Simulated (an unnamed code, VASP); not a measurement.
MgB2 in VASP and in the unnamed code

```
CELL_PARAMETERS angstrom
3.08500 0.01543 0.01543
-1.52914 2.66398 0.00565
0.01761 0.01761 3.52300
ATOMIC_POSITIONS crystal
Mg 0.00000 0.00000 0.00000
B 0.33333 0.66667 0.50000
B 0.66667 0.33333 0.50000
```

Change from the starting cell: equal xy, yz and zx shear strains of +1 %.

Alike in both runs: task single point; functional LDA; k mesh 15 × 15 × 12; occupations fermi-dirac, width 0.05 eV; no spin polarisation.

|  | VASP | unnamed code |
| --- | --- | --- |
| version | VASP 6.6.1 | unnamed code |
| potentials or method | VASP PAW LDA potentials, release 64 (Mg, B), cutoff 520 eV | all-electron LAPW, scalar-relativistic |

|  | VASP | unnamed code | unnamed code less VASP |
| --- | --- | --- | --- |
| pressure (GPa) | -8.2 | -7.6 | +0.59 |
| traceless stress, the component that is largest in VASP (GPa) | -1.78 | -1.78 | +0.001 |
| rms of the force components (eV/Å) | 0.014 | 0.013 | -0.0002 |

LDA's correlation is that of Perdew and Zunger in VASP and of Perdew and Wang (1992) in the unnamed code. Atom by atom the forces differ by 0.000 eV/Å (rms over components). The unnamed code ran all-electron here, and VASP with PAW potentials.

Time and hardware:

- unnamed code: 186 s of wall time on 1 thread of an Arm Neoverse V1, started by `dft run input.yaml --threads 1 --pin off --max-ram 4096MiB --backend cpu --events-out ev --progress --plain --runs-dir out`.

Each run was timed once on a host shared with other jobs, which can slow it. A run may also have computed things that aren't shown. The unnamed code was a development build.
